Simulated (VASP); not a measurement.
# LiH16ClO8 in VASP: notebook

Runs on LiH16ClO8. Level: PBE+D3(BJ). Tasks: single point.

All numbers are computed with VASP 6.6.1; they aren't measurements. Logs are shortened: lines on timing, memory, paths and dates and some standing lists are left out, and cuts for length are marked.

### Step 1. The cell of the first run

The cell holds a disordered packing, 26 atoms: a = 6.573 Å, b = 6.573 Å, c = 6.573 Å, α = 90.00°, β = 90.00°, γ = 90.00°.

### Step 2. Single point, PBE+D3(BJ)

The input, INCAR:

```
SYSTEM = LiH16ClO8
PREC     = Accurate       ! precision mode
ENCUT    = 650            ! plane-wave cutoff, eV
EDIFF    = 1E-6           ! SCF threshold, eV
ISMEAR   = -1             ! smearing method
SIGMA    = 0.05           ! smearing width, eV
LREAL    = .FALSE.        ! projectors in reciprocal space
LASPH    = .TRUE.         ! aspherical terms in the spheres
NELM     = 120            ! most SCF steps
ALGO     = Normal         ! electronic algorithm
ISIF     = 2              ! what is computed and relaxed
LWAVE    = .FALSE.        ! write WAVECAR
LCHARG   = .FALSE.        ! write CHGCAR
GGA      = PE             ! functional
IVDW     = 12             ! dispersion correction
NBANDS   = 56             ! bands
GGA_COMPAT= .FALSE.
```

The input, KPOINTS:

```
regular mesh
0
G
  1 1 1
  0 0 0
```

The input, POSCAR:

```
LiH16ClO8
1.0
    6.5731380000      0.0000000000      0.0000000000
    0.0000000000      6.5731380000      0.0000000000
    0.0000000000      0.0000000000      6.5731380000
O H Li Cl
8 16 1 1
Direct
    0.8890274326      0.4384968032      0.2685475339
    0.7616605646      1.1460888239      0.9451802168
    0.5459340729      0.9071314188      0.2249306191
    0.2803835854      0.0462336254      0.7547688790
    0.2409351515      0.5325766780      1.0097612434
    0.1874599316      0.1505825680      0.1414849346
    0.1764606190      0.6321486024      0.5758284704
    0.7586939450      0.7216948739      0.7367866003
    0.7445606649      0.4293535295      0.2802923048
    0.9234858602      0.3395029893      0.1559681236
    0.9068119367      1.1229187642      0.9809469997
    0.7051730848      1.0392600916      1.0413291186
    0.4247590725      0.8702236283      0.1414392943
    0.6006720078      0.7858803512      0.2969510149
    0.3261760213      0.1618861494      0.6589546728
    0.2651245113     -0.0689168552      0.6728293244
    0.1115601103      0.5566443303      1.0778109329
    0.2160307603      0.5125253722      0.8654770370
    0.2719249162      0.2807487078      0.1622816986
    0.2027342192      0.1386095956     -0.0092649812
    0.3098215799      0.6097696412      0.5138337275
    0.0955707913      0.5564161288      0.4768498699
    0.6906138286      0.5969903568      0.7087026014
    0.9057165695      0.6841481192      0.7506460385
    0.6614040356      1.0262678191      0.6999548770
    0.5366082380      0.3733224527      0.4891118975
```

Potentials or basis: VASP PAW PBE potentials, release 64 (O, H, Li_sv, Cl).

Command:

```sh
$ cat potpaw_PBE.64/O/POTCAR potpaw_PBE.64/H/POTCAR potpaw_PBE.64/Li_sv/POTCAR potpaw_PBE.64/Cl/POTCAR > POTCAR
$ mpirun -np 1 vasp_gam > vasp.out
```

OUTCAR:

```text
SYSTEM = LiH16ClO8
   PREC = Accurate
   ENCUT = 650
   EDIFF = 1E-6
   ISMEAR = -1
   LREAL = .FALSE.
   LASPH = .TRUE.
   NELM = 120
   ISIF = 2
   GGA = PE
   IVDW = 12
 IVDW          = 12

 ion  position               nearest neighbor table
   1  0.889  0.438  0.269-   9 0.95  10 1.01
   2  0.762  0.146  0.945-  11 0.99  12 1.02  25 1.91
   3  0.546  0.907  0.225-  14 0.99  13 1.00
   4  0.280  0.046  0.755-  16 0.93  15 1.03
   5  0.241  0.533  0.010-  18 0.97  17 0.97
   6  0.187  0.151  0.141-  20 1.00  19 1.03
   7  0.176  0.632  0.576-  22 0.98  21 0.98
   8  0.759  0.722  0.737-  23 0.95  24 1.00  25 2.12
   9  0.745  0.429  0.280-   1 0.95
  10  0.923  0.340  0.156-   1 1.01
  11  0.907  0.123  0.981-   2 0.99
  12  0.705  0.039  0.041-   2 1.02
  13  0.425  0.870  0.141-   3 1.00
  14  0.601  0.786  0.297-   3 0.99
[... 8 lines left out ...]
  23  0.691  0.597  0.709-   8 0.95
  24  0.906  0.684  0.751-   8 1.00
  25  0.661  0.026  0.700-   2 1.91   8 2.12
  26  0.537  0.373  0.489-

  LATTYP: Found a simple cubic cell.
 ALAT       =     6.5731380000

  Lattice vectors:

 A1 = (   6.5731380000,   0.0000000000,   0.0000000000)
 A2 = (   0.0000000000,   6.5731380000,   0.0000000000)
 A3 = (   0.0000000000,   0.0000000000,   6.5731380000)

Analysis of symmetry for initial positions (statically):
=====================================================================
 Subroutine PRICEL returns:
 Original cell was already a primitive cell.

 Routine SETGRP: Setting up the symmetry group for a
 simple cubic supercell.

 Subroutine GETGRP returns: Found  1 space group operations
 (whereof  1 operations were pure point group operations)
 out of a pool of 48 trial point group operations.

The static configuration has the point symmetry C_1 .

Analysis of symmetry for dynamics (positions and initial velocities):
=====================================================================
 Subroutine PRICEL returns:
 Original cell was already a primitive cell.

 Routine SETGRP: Setting up the symmetry group for a
 simple cubic supercell.

 Subroutine GETGRP returns: Found  1 space group operations
 (whereof  1 operations were pure point group operations)
 out of a pool of 48 trial point group operations.

The dynamic configuration has the point symmetry C_1 .

 Subroutine INISYM returns: Found  1 space group operations
[... 123 lines left out ...]
   EDIFFG = 0.1E-04   stopping-criterion for IOM
   NSW    =      0    number of steps for IOM
   IBRION =     -1    ionic relax: 0-MD 1-quasi-New 2-CG
   NFREE  =      0    steps in history (QN), initial steepest desc. (CG)
   ISIF   =      2    stress and relaxation
   ISYM   =      2    0-nonsym 1-usesym 2-fastsym
   POTIM  = 0.5000    time-step for ionic-motion
   TEBEG  =    0.0;   TEEND  =   0.0 temperature during run
   PSTRESS=    0.0 pullay stress
   NELECT =      74.0000    total number of electrons
   NUPDOWN=      -1.0000    fix difference up-down
   EMIN   =  10.00;   EMAX   =-10.00  energy-range for DOS
   EFERMI =   0.00;   METHOD = LEGACY
   ISMEAR =    -1;   SIGMA  =   0.05  broadening in eV -4-tet -1-fermi 0-gaus
   EFERMI_NEDOS =   21; number of points for ismear=-14 and -15
   IALGO  =     38    algorithm
   IMIX   =      4    mixing-type and parameters
     AMIX     =   0.40;   BMIX     =  1.00
     AMIX_MAG =   1.60;   BMIX_MAG =  1.00
  volume/ion in A,a.u.               =      10.92        73.71
  Fermi-wavevector in a.u.,A,eV,Ry     =   1.045633  1.975960 14.875910  1.093349
  Thomas-Fermi vector in A             =   2.180437
   LORBIT       =      0    0 simple, 1 ext, 2 COOP (PROOUT), +10 PAW based schemes
   GGA     = PE    functional components
   LHFCALC =     F    Hartree Fock is set to
   AEXX    =    0.0000 exact exchange contribution
   IVDW    =    12    specifies the selected vdW correction
   LEPSILON=     F    determine dielectric tensor
   LRPA    =     F    only Hartree local field effects (RPA)
 non-spin polarized calculation
  energy-cutoff  :      650.00
  volume of cell :      284.00
 maximum number of plane-waves:      5390
 NGX is ok and might be reduce to    54

 number of electron      74.0000006 magnetization

 Free energy of the ion-electron system (eV)
  ---------------------------------------------------
  ext. energy  EPLUGINS =         0.00000000
  ---------------------------------------------------
  free energy    TOTEN  =      -122.81639063 eV

  energy without entropy =     -122.81639063  energy(sigma->0) =     -122.81639063

 E-fermi :  -1.4758     XC(G=0):  -6.9159

 val. band max:       -2.7948384537   @ k =   0.0000   0.0000   0.0000
 cond. band min:       1.2754256672   @ k =   0.0000   0.0000   0.0000
 fundamental gap:      4.0702641209
 Fermi energy:        -1.4758104679

 k-point     1 :       0.0000    0.0000    0.0000
  band No.  band energies     occupation
      1     -46.9444      2.00000
      2     -22.3563      2.00000
      3     -22.1842      2.00000
      4     -22.1170      2.00000
      5     -21.9411      2.00000
      6     -21.6822      2.00000
[... 41 lines left out ...]
     48       6.5991      0.00000
     49       6.6747      0.00000
 [bands above 49 left out]

------------------------ aborting loop because EDIFF is reached ----------------------------------------

 Edisp (eV)   -1.09071

 E8    (eV) :    -0.2574

  FORCE on cell =-STRESS in cart. coord.  units (eV):
  Direction    XX          YY          ZZ          XY          YZ          ZX
  --------------------------------------------------------------------------------------
  -------------------------------------------------------------------------------------
  Total       0.49869    -1.93868    -2.11837     0.42989     3.43855    -2.33378
  in kB       2.81333   -10.93698   -11.95073     2.42520    19.39846   -13.16595
  external pressure =       -6.69 kB  Pullay stress =        0.00 kB

 VOLUME and BASIS-vectors are now :
 -----------------------------------------------------------------------------
  energy-cutoff  :      650.00
  volume of cell :      284.00
      direct lattice vectors                 reciprocal lattice vectors
     6.573138000  0.000000000  0.000000000     0.152134338  0.000000000  0.000000000
     0.000000000  6.573138000  0.000000000     0.000000000  0.152134338  0.000000000
     0.000000000  0.000000000  6.573138000     0.000000000  0.000000000  0.152134338

 POSITION                                       TOTAL-FORCE (eV/Angst)
 -----------------------------------------------------------------------------------
      5.84370      2.88230      1.76520         2.440978     -0.226339     -1.729869
      5.00650      0.96026      6.21280         0.744362     -1.317360      0.748175
      3.58850      5.96270      1.47850         0.141922     -0.543816      0.005608
      1.84300      0.30390      4.96120         1.424735      3.062611      0.011140
      1.58370      3.50070      0.06416         0.595957      0.450976      0.241565
      1.23220      0.98980      0.93000         0.650300      1.251980     -0.554871
[... 18 lines left out ...]
      4.34750      0.17266      4.60090        -0.019347     -0.053841     -0.067602
      3.52720      2.45390      3.21500        -0.636309     -0.454198      0.749706
 -----------------------------------------------------------------------------------
    total drift:                               -0.000742      0.003402      0.001533

  FREE ENERGIE OF THE ION-ELECTRON SYSTEM (eV)
  ---------------------------------------------------
  free  energy   TOTEN  =      -123.9070992809 eV

  energy  without entropy=     -123.9070992808  energy(sigma->0) =     -123.90709928
```

OSZICAR:

```text
N       E                     dE             d eps       ncg     rms          rms(c)
DAV:   1     0.716770802194E+03    0.71677E+03   -0.44872E+04   112   0.148E+03
DAV:   2    -0.574680573178E+02   -0.77424E+03   -0.73463E+03   144   0.334E+02
DAV:   3    -0.131855839549E+03   -0.74388E+02   -0.73828E+02   128   0.108E+02
DAV:   4    -0.135180463337E+03   -0.33246E+01   -0.33100E+01   200   0.169E+01
DAV:   5    -0.135269787637E+03   -0.89324E-01   -0.89278E-01   144   0.209E+00    0.214E+01
DAV:   6    -0.123117259357E+03    0.12153E+02   -0.39096E+01   128   0.256E+01    0.836E+00
DAV:   7    -0.122928790608E+03    0.18847E+00   -0.15692E+00   136   0.485E+00    0.533E+00
DAV:   8    -0.122816497726E+03    0.11229E+00   -0.48454E-01   136   0.358E+00    0.851E-01
DAV:   9    -0.122809650271E+03    0.68475E-02   -0.56052E-02   144   0.113E+00    0.378E-01
DAV:  10    -0.122815260047E+03   -0.56098E-02   -0.12203E-02   128   0.454E-01    0.163E-01
DAV:  11    -0.122816026437E+03   -0.76639E-03   -0.56129E-04   136   0.155E-01    0.108E-01
DAV:  12    -0.122816383445E+03   -0.35701E-03   -0.75110E-04   128   0.168E-01    0.294E-02
DAV:  13    -0.122816391186E+03   -0.77413E-05   -0.11411E-04   136   0.581E-02    0.108E-02
DAV:  14    -0.122816390237E+03    0.94929E-06   -0.10010E-05   144   0.167E-02    0.676E-03
DAV:  15    -0.122816390627E+03   -0.39027E-06   -0.44857E-06   120   0.123E-02
   1 F= -.12390710E+03 E0= -.12390710E+03  d E =-.117931E-10
```

It took 40 s on 1 thread of Intel Xeon 8481C, shared host; peak memory 0.43 GiB.

What came out:

- Free energy: -123.9071 eV
- Pressure: -0.7 GPa
- Largest force: 3.378 eV/Å
- Dispersion energy per atom: -0.042 eV

Forces in eV/Å, atoms in the order of the input:
```
O    2.441 -0.226 -1.730
O    0.744 -1.317  0.748
O    0.142 -0.544  0.006
O    1.425  3.063  0.011
O    0.596  0.451  0.242
O    0.650  1.252 -0.555
O   -0.292  0.322 -0.037
O    1.725  1.477  0.480
H   -1.254 -0.091  0.333
H   -0.176  0.755  1.437
H   -0.300  0.360 -0.430
H   -0.486  0.648 -0.036
H    0.697 -0.091  0.858
H   -0.573  0.415 -0.904
H   -0.495 -1.033  0.741
H   -0.719 -2.024 -1.428
H   -0.302  0.026 -0.092
H   -0.151  0.247 -0.282
H   -1.104 -1.547 -0.085
H    0.231 -0.387  0.652
H    0.591 -0.270  0.351
H   -0.823 -0.056 -0.138
H   -0.843 -1.356 -0.518
H   -1.068  0.435 -0.304
Li  -0.019 -0.054 -0.068
Cl  -0.636 -0.454  0.750
```

Caveat: the k points lie up to 0.96 Å⁻¹ apart, too coarse for converged energies, forces and pressures.

### Step 3. Single point, PBE+D3(BJ)

The input, INCAR:

```
PREC = Accurate ; ENCUT = 650
EDIFF = 1E-6 ; ISMEAR = -1
SIGMA = 0.05 ; LREAL = False
LASPH = True ; NELM = 120
ALGO = Normal ; ISIF = 2
LWAVE = False ; LCHARG = True
GGA = PE ; IVDW = 12
LELF = True ; LVHAR = True
NBANDS = 56 ; GGA_COMPAT = False
```

The input, KPOINTS:

```
Automatic mesh
0
Gamma
  1 1 1
```

The input, POSCAR:

```
LiH16ClO8
1.0
    6.5731380000      0.0000000000      0.0000000000
    0.0000000000      6.5731380000      0.0000000000
    0.0000000000      0.0000000000      6.5731380000
O H Li Cl
8 16 1 1
Direct
    0.8454257312      0.4135011314      0.1713641186
    0.8004548208      1.1141253995      0.8563641901
    0.5717969104      0.7570508941      0.1760954965
    0.3396551236      0.0139050785      0.7601696480
    0.1455012811      0.6082330844      0.9586441058
    0.2577764228      0.1426259421      0.1360080984
    0.2043620566      0.6973381663      0.5254567910
    0.7532171088      0.8036952822      0.5743223404
    0.7127341614      0.5052989911      0.1615818807
    0.8776477841      0.3979834289      0.3183715297
    0.7368778809      1.2169225718      0.9464429318
    0.9115737415      1.0628409140      0.9337701414
    0.4463469351      0.7032105518      0.2288404716
    0.5622428740      0.7963624071      0.0416087415
    0.2187235381     -0.0318873573      0.6758872246
    0.3048467870      0.0717009136      0.9014263811
    0.0441645984      0.5078700615      0.9856935911
    0.0753825646      0.7115475135      0.8812990082
    0.1888291407      0.0218464910      0.1882206033
    0.3249741600      0.1988091533      0.2551597121
    0.2856474335      0.6182587373      0.6288472872
    0.1214488422      0.6134817191      0.4249568471
    0.6296535992      0.7214970993      0.5476531909
    0.8226360073      0.7592112017      0.4521888936
    0.6161440700      1.0894339964      0.6153073311
    0.5172567501      0.3656244552      0.4751611787
```

Potentials or basis: VASP PAW PBE potentials, release 64 (O, H, Li_sv, Cl).

Command:

```sh
$ cat potpaw_PBE.64/O/POTCAR potpaw_PBE.64/H/POTCAR potpaw_PBE.64/Li_sv/POTCAR potpaw_PBE.64/Cl/POTCAR > POTCAR
$ mpirun -np 1 vasp_gam > vasp.out
```

It took 57 s on 1 thread of Intel Xeon 8481C, shared host; peak memory 0.43 GiB.

The run converged. Its results:

* Free energy: -123.4607 eV
* Pressure: -0.4 GPa
* Largest force: 3.069 eV/Å
* Dispersion energy per atom: -0.042 eV

Forces on the atoms (eV/Å):
```
O   -1.352  1.160 -0.011
O   -1.380  0.920 -0.195
O    1.392 -0.866  2.594
O   -0.737 -0.247  0.003
O    1.213  0.932 -0.179
O   -0.911 -0.688 -0.315
O   -0.572 -0.118 -0.755
O   -0.890 -0.345 -0.321
H    2.110 -1.087  0.757
H   -0.809 -0.016 -0.969
H    0.654 -0.380 -0.066
H    0.674 -0.188  0.439
H   -0.720 -0.151 -0.213
H   -0.778  0.822 -2.688
H    1.305  0.478  1.194
H    0.056 -0.388 -1.366
H   -0.912 -0.889  0.637
H   -0.120  0.081 -0.327
H    0.171  0.050  0.027
H    0.698  0.613  0.491
H   -1.173 -0.112 -1.377
H    1.619  0.434  1.717
H    0.116  0.078  0.583
H    0.532  0.387 -0.206
Li   0.058 -0.832  0.600
Cl  -0.242  0.351 -0.054
```

Stress tensor (GPa, compression positive):
```
-0.91  0.66 -2.18
 0.66  0.23 -1.60
-2.18 -1.60 -0.46
```

Levels at points of the mesh, in eV from the Fermi level:
```csv
k point,band 35,band 36,band 37,band 38,band 39,band 40
"(0.00, 0.00, 0.00)",-1.91,-1.67,-1.28,2.20,4.89,5.50
```

Caveat: the k points lie up to 0.96 Å⁻¹ apart, too coarse for converged energies, forces and pressures; the atoms stand as in a frame of molecular dynamics.
